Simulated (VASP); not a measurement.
Li2O: single point with PBE

Li2O:

```
Li O
1.0
     2.97460    0.00000    0.00000
    -1.48730    2.57608    0.00000
     0.00000    0.00000    9.81829
Li O
4 2
Direct
  0.66667 0.33333 0.65716
  0.66667 0.33333 0.84284
  0.33333 0.66667 0.15716
  0.33333 0.66667 0.34284
  0.33333 0.66667 0.75000
  0.66667 0.33333 0.25000
```

| Property | Result |
| --- | --- |
| Program | VASP 6.6.1 |
| Task | single point |
| Functional | PBE |
| Potentials or basis | VASP PAW PBE potentials, release 64 (Li_sv, O) |
| Cutoff | 750 eV |
| k mesh | 5 × 5 × 1 |
| Occupations | gaussian, width 0.15 eV |
| Spin | no spin polarisation |
| Dipole correction | no |
| Further INCAR settings | ALGO = Normal; EDIFF = 1e-06; NBANDS = 21 |

```
Pressure               : 0.1 GPa
Largest force          : 0.049 eV/Å
Band gap on the k mesh : zero (filled and empty bands touch)
```

Forces on the atoms (eV/Å):
```
Li   0.000  0.000 -0.049
Li   0.000  0.000  0.049
Li   0.000  0.000 -0.049
Li   0.000  0.000  0.049
O    0.000  0.000  0.000
O    0.000  0.000  0.000
```

Stress tensor (GPa, compression positive):
```
 0.19  0.00  0.00
 0.00  0.19  0.00
 0.00  0.00 -0.19
```

Levels at points of the mesh, in eV from the Fermi level:
```
           k point  band 9  band 10  band 11  band 12  band 13  band 14  band 15  band 16
(0.00, 0.00, 0.00)   -0.66    -0.06    -0.06    -0.06    -0.06     1.52     5.75     8.21
```

Run time: 47 s on 1 thread of Intel Xeon 8259CL (shared host), peak memory 0.23 GiB.

Caveat: the k points lie up to 0.64 Å⁻¹ apart.
